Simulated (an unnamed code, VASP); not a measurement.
**One calculation of Mg5Te2, two programs**

```
Mg Te
1.0
     6.02721    0.00000    0.00000
    -3.01361    5.21972    0.00000
     0.00000    0.00000    5.90711
Mg Te
5 2
Direct
  0.33333 0.66667 0.50000
  0.66667 0.33333 0.50000
  0.50000 0.00000 0.00000
  0.00000 0.50000 0.00000
  0.50000 0.50000 0.00000
  0.00000 0.00000 0.50000
  0.00000 0.00000 0.00000
```

Alike in both runs: functional PBE; k mesh 6 × 6 × 6; occupations gaussian, width 0.1 eV; no spin polarisation.

The unnamed code relaxed the structure, and its values are those at the end. VASP's run is a single point on that final structure, the one shown.

|  | VASP | unnamed code |
| --- | --- | --- |
| version | VASP 6.6.1 | unnamed code |
| potentials or method | VASP PAW PBE potentials, release 64 (Mg, Te) | scalar-relativistic, plane waves, PAW |
| plane-wave cutoff (eV) | 520 | 420 |
| valence electrons in the cell | 22 | 82 |

```csv
,VASP,unnamed code,unnamed code less VASP
gap on the k mesh at the Fermi level (eV),none,none,-
pressure (GPa),-0.1,0.0,+0.08
```

A gap of «none» marks a metal or a gap that the smearing closes. VASP's potentials hold 22 valence electrons a cell and the unnamed code's 82, so a difference there can come from the potentials and not from the codes.

Spin-orbit coupling is off throughout.

How long it took:

|  | unnamed code | VASP |
| --- | --- | --- |
| wall time | 15 s | not given |
| run on | 1 thread | 1 core |
| processor | AMD EPYC 9R45 (Zen 5) | Intel Xeon Platinum 8488C (Sapphire Rapids) |
| launch command | `dft run input.yaml --threads 1 --pin off --max-ram 2560MiB --backend cpu --events-out ev --progress --plain --runs-dir out` | `mpirun -np 1 vasp_std > vasp.out` |

Each time is that of a single run on a host shared with other jobs, which can slow it. The unnamed code's time covers its whole relaxation, of 4 steps. The unnamed code was a development build. These times show the scale of the cost.
